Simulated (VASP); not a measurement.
Crystal: CdSe.

```
CELL_PARAMETERS angstrom
0.00000 3.06778 3.06778
3.06778 0.00000 3.06778
3.06778 3.06778 0.00000
ATOMIC_POSITIONS crystal
Cd 0.00000 0.00000 0.00000
Se 0.25000 0.25000 0.25000
```

Program: VASP 6.6.1. Alike in all runs: task single point; no spin polarisation; cell as given; smearing gaussian 0.01 eV. Hardware: 1 thread of Intel Xeon 8259CL, with other jobs on the host.

Q: Order these runs on this cell by their wall time, lowest first.
A. level r2SCAN; potentials or basis VASP PAW PBE potentials, release 64 (Cd, Se); k mesh 4 × 4 × 4; cutoff (eV) 550
B. level LDA; potentials or basis VASP PAW LDA potentials, release 64 (Cd, Se); k mesh 4 × 4 × 4; cutoff (eV) 500
C. level PBE; potentials or basis VASP PAW PBE potentials, release 64 (Cd, Se); k mesh 8 × 8 × 8; cutoff (eV) 500

A: B (11 s), C (29 s), A (110 s).

Caveats: some runs use coarse meshes.
